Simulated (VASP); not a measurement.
Runs of VASP 6.6.1 on BeTe. The structure is cubic, space group F-43m (No. 216). The conventional cell has a = 5.657 Å, b = 5.657 Å, c = 5.657 Å, α = 90.00°, β = 90.00°, γ = 90.00°. Be (site symmetry -43m) has 4 Te at 2.45 Å within 3.2 Å. Within 3.2 Å of Te (site symmetry -43m) lie 4 Be at 2.45 Å. 

```tsv
task	level	potentials or basis	k mesh	cutoff (eV)	GW scheme	GW iterations	cutoff of the response function	frequency points	empty bands	gap on the mesh (eV)	pressure (GPa)
single point	PBEsol	VASP PAW PBE potentials, release 64 (Be, Te)	4 × 4 × 4	600	-	-	-	-	-	1.87	(a)
single point	PBE	VASP PAW PBE potentials, release 64 (Be, Te)	8 × 8 × 8	600	-	-	-	-	-	2.01	0.3
single point	r2SCAN	VASP PAW PBE potentials, release 64 (Be, Te)	4 × 4 × 4	660	-	-	-	-	-	2.36	0.6
single point	PBE	VASP PAW PBE potentials, release 64 (Be, Te)	4 × 4 × 4	600	-	-	-	-	-	2.00	(b)
```

Alike in all rows: no spin polarisation; cell as given; smearing gaussian 0.01 eV.

**Question.** Estimate the missing entries.

**Answer.** (a) -0.9; (b) 0.8.

Caveats: some runs use coarse meshes; spin-orbit coupling is left out, which moves the levels of the heavy elements; the PAW data sets were made with another functional, which shifts forces and pressure a little (some runs).

A k mesh can miss the band edges, and the runs leave out spin-orbit coupling on Te.

Wall time of the runs with 2 atoms in the input: PBEsol single point, 8.2 s; PBE single point (2 runs), 10 to 22 s each; r2SCAN single point, 77 s. They ran on one MPI rank of Intel Xeon 8259CL. Launch command: `mpirun -np 1 vasp_std > vasp.out`. This isn't a like-for-like benchmark. The hosts were shared, so the times are rough.
